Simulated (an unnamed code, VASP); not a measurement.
## Mo in VASP and in the unnamed code

```
Mo
1.0
    -1.58024    1.58024    1.58024
     1.58024   -1.58024    1.58024
     1.58024    1.58024   -1.58024
Mo
1
Direct
  0.00000 0.00000 0.00000
```

Alike in both runs: functional PBE; k mesh 18 × 18 × 18; occupations gaussian, width 0.1 eV; no spin polarisation.

The unnamed code relaxed the structure, and its values are those at the end. VASP's run is a single point on that final structure, the one shown.

|  | VASP | unnamed code |
| --- | --- | --- |
| version | VASP 6.6.1 | unnamed code |
| potentials or method | VASP PAW PBE potentials, release 64 (Mo_sv) | scalar-relativistic, plane waves, PAW |
| plane-wave cutoff (eV) | 500 | 420 |
| valence electrons in the cell | 14 | 14 |

VASP gave:

```
gap on the k mesh at the Fermi level (eV) : none
pressure (GPa)                            : 0.5
```

What did the unnamed code give for the same quantities?

gap on the k mesh at the Fermi level (eV): none; pressure (GPa): 0.0.

A gap of «none» marks a metal or a gap that the smearing closes.

How long it took:

- unnamed code: 2.3 s of wall time on 6 threads of an Intel Xeon Platinum 8259CL (Skylake/Cascade Lake), started by `dft run input.yaml --threads 6 --pin off --max-ram 18432MiB --backend cpu --events-out ev --progress --plain --runs-dir out`.

Each run was timed once on a shared host, so it is rough. The unnamed code's time covers its whole relaxation, of 4 steps. The unnamed code was a development build.
